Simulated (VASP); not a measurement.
Crystal: RaTe.

```
CELL_PARAMETERS angstrom
2.49635 1.44127 4.21318
-2.49635 1.44127 4.21318
0.00000 -2.88254 4.21318
ATOMIC_POSITIONS crystal
Ra 0.50000 0.50000 0.50000
Te 0.00000 0.00000 0.00000
```

- Program: VASP 6.6.1
- Task: relaxation of shape and atoms at fixed volume
- Functional: PBEsol
- Potentials or basis: VASP PAW PBE potentials, release 64 (Ra_sv, Te)
- Cutoff: 600 eV
- k mesh: 6 × 6 × 6
- Occupations: gaussian, width 0.05 eV
- Spin: no spin polarisation

At the start: pressure 0.1 GPa; volume 45.48 Å³/atom.

Task: Where does the relaxation end?

Result: Over 3 steps the energy falls by 2.0 meV/atom; space group R-3m (No. 166, to 0.1 Å) before, Fm-3m (No. 225, to 0.1 Å).

Step by step:
```tsv
step	energy change (eV)	largest force (eV/Å)	pressure (GPa)	volume (Å³)
1	0.0000	0.0000	0.07	90.95
2	-0.0020	0.0000	0.04	90.95
3	-0.0040	0.0000	0.09	90.95
```

Final structure:
```
Ra Te
1.0
     2.52111    1.45556    4.13084
    -2.52111    1.45556    4.13084
     0.00000   -2.91113    4.13084
Ra Te
1 1
Direct
  0.50000 0.50000 0.50000
  0.00000 0.00000 0.00000
```

Caveat: the PAW data sets were made with another functional, which shifts forces and pressure a little.

Run time: the PBEsol cell relaxation behind this (2 atoms in its input) took 49 s (wall time) on one MPI rank of Intel Xeon 6975P-C (Granite Rapids). Launch command: `mpirun -np 1 vasp_std > vasp.out`. The host was shared, so the time is rough.
